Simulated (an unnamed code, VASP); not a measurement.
# One calculation of Se, two programs

```
Se
1.0
     4.36620    0.00000    0.00000
    -2.18310    3.78124    0.00000
     0.00000    0.00000    4.95360
Se
3
Direct
  0.77460 0.77460 0.00000
  0.00000 0.22540 0.66667
  0.22540 0.00000 0.33333
```

Alike in both runs: task relaxation of cell and atoms; functional RPBE; dispersion D4; k mesh 7 × 7 × 6; occupations fermi-dirac, width 0.05 eV; no spin polarisation.

|  | VASP | unnamed code |
| --- | --- | --- |
| version | VASP 6.6.1 | unnamed code |
| potentials or method | VASP PAW PBE potentials, release 64 (Se) | unnamed-code PAW |
| plane-wave cutoff (eV) | 600 | 420 |
| valence electrons in the cell | 18 | 48 |

The unnamed code gave:

| Item | Value |
| --- | --- |
| gap on the k mesh at the Fermi level, each at its own relaxed structure (eV) | 0.87 |
| relaxed volume (Å³/atom) | 22.89 |
| relaxed cell length with the largest relative difference (Å) | 5.168 |

Problem. Which values does VASP return?

Solution. gap on the k mesh at the Fermi level, each at its own relaxed structure (eV): 0.87; relaxed volume (Å³/atom): 22.90; relaxed cell length with the largest relative difference (Å): 5.172.

VASP's potentials were made for PBE, not for RPBE. VASP's potentials hold 18 valence electrons a cell and the unnamed code's 48, so a difference there can come from the potentials and not from the codes.

Noted on VASP's run: the volume moved by over 15 %. Noted on the unnamed code's run: the volume moved by over 15 %; odd divisions of the mesh miss points on the zone boundary, where band edges often lie, so the gap on the mesh can be too wide; the plane-wave basis is chosen anew once the cell has moved, so the energies of steps on either side of that aren't comparable.

Time and hardware:

- unnamed code: 14 s of wall time on 2 threads of an Intel Xeon Platinum 8581C (Emerald Rapids), started by `dft run input.yaml --threads 2 --pin off --max-ram 5120MiB --backend cpu --events-out ev --progress --plain --runs-dir out`.

Each time is that of a single run on a host shared with other jobs, which can slow it. The unnamed code's time covers its whole relaxation, of 7 steps. The unnamed code was a development build.
